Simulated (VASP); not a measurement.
## B: relaxation of cell and atoms with PBEsol

The system is B.

```xyz
2
Lattice="1.7240 0.0000 0.0000 -0.8620 1.4930 0.0000 0.0000 0.0000 2.7929" Properties=species:S:1:pos:R:3 pbc="T T T"
B     0.0000    0.9954    0.6982
B     0.8620    0.4977    2.0947
```

This isn't the form of B at room conditions, which is rhombohedral.

```json
{
  "Program": "VASP 6.6.1",
  "Task": "relaxation of cell and atoms",
  "Functional": "PBEsol",
  "Potentials or basis": "VASP PAW PBE potentials, release 64 (B)",
  "Cutoff": "500 eV",
  "k mesh": "24 × 24 × 13",
  "Occupations": "fermi-dirac, width 0.08 eV",
  "Spin": "no spin polarisation",
  "Target pressure": "320 GPa",
  "Dipole correction": "no",
  "Further INCAR settings": "ALGO = Normal; EDIFF = 1e-07; IBRION = 2; EDIFFG = -0.005; NSW = 60; ISIF = 3"
}
```

| Item | Value |
| --- | --- |
| Relaxed volume | 3.61 Å³/atom |
| Relaxed cell | a = 1.666 Å, b = 1.666 Å, c = 3.003 Å, α = 90.00°, β = 90.00°, γ = 120.00° |
| Space group after relaxing (to 0.1 Å) | P6_3/mmc (No. 194) |
| Energy change on relaxing (the run minimises the enthalpy) | -56.5 meV/atom |
| Ionic steps | 12 |
| Pressure after relaxing | 320.1 GPa |
| Band gap on the k mesh | zero (bands 3 and 4 overlap by 10.75 eV) |

Stress tensor (GPa, compression positive):
```
320.00   0.00   0.00
  0.00 320.00   0.00
  0.00   0.00 320.20
```

Step by step:
| step | energy change (eV) | largest force (eV/Å) | pressure (GPa) | volume (Å³) |
| --- | --- | --- | --- | --- |
| 1 | 0.0000 | 0.0000 | 320.03 | 7.19 |
| 2 | -0.0312 | 0.0000 | 323.11 | 7.18 |
| 3 | -0.0274 | 0.0000 | 324.37 | 7.18 |
| 4 | -0.0170 | 0.0000 | 326.83 | 7.17 |
| 5 | 0.0308 | 0.0000 | 334.00 | 7.15 |
| 6 | -0.0090 | 0.0000 | 328.32 | 7.16 |
| 7 | 0.0032 | 0.0000 | 330.19 | 7.16 |
| 8 | -0.0057 | 0.0000 | 328.88 | 7.16 |
| 9 | -0.4641 | 0.0000 | 291.37 | 7.40 |
| 10 | -0.1147 | 0.0000 | 319.97 | 7.22 |
| 11 | -0.1125 | 0.0000 | 320.15 | 7.22 |
| 12 | -0.1131 | 0.0000 | 320.06 | 7.22 |

Final structure:
```cif
data_structure
_symmetry_space_group_name_H-M 'P 1'
_symmetry_Int_Tables_number 1
_cell_length_a 1.6658
_cell_length_b 1.6658
_cell_length_c 3.0028
_cell_angle_alpha 90.000
_cell_angle_beta 90.000
_cell_angle_gamma 120.000
_cell_volume 7.22
loop_
_atom_site_label
_atom_site_type_symbol
_atom_site_fract_x
_atom_site_fract_y
_atom_site_fract_z
_atom_site_occupancy
B1 B 0.33333 0.66667 0.25000 1
B2 B 0.66667 0.33333 0.75000 1
```

Levels at points of the mesh, in eV from the Fermi level:
| k point | band 1 | band 2 | band 3 | band 4 | band 5 | band 6 |
| --- | --- | --- | --- | --- | --- | --- |
| (0.00, 0.00, 0.00) | -25.58 | -16.26 | -8.46 | 20.10 | 23.00 | 23.00 |
| (0.50, 0.00, 0.00) | -14.69 | -11.44 | -1.20 | 2.08 | 3.50 | 8.77 |

Wall time 95 s on 1 thread of Intel Xeon 8481C, with other jobs on the host, peak memory 0.12 GiB.

Caveat: the cell is relaxed towards a set pressure, so the run minimises the enthalpy, not the energy; the PAW data sets were made with another functional, which shifts forces and pressure a little.
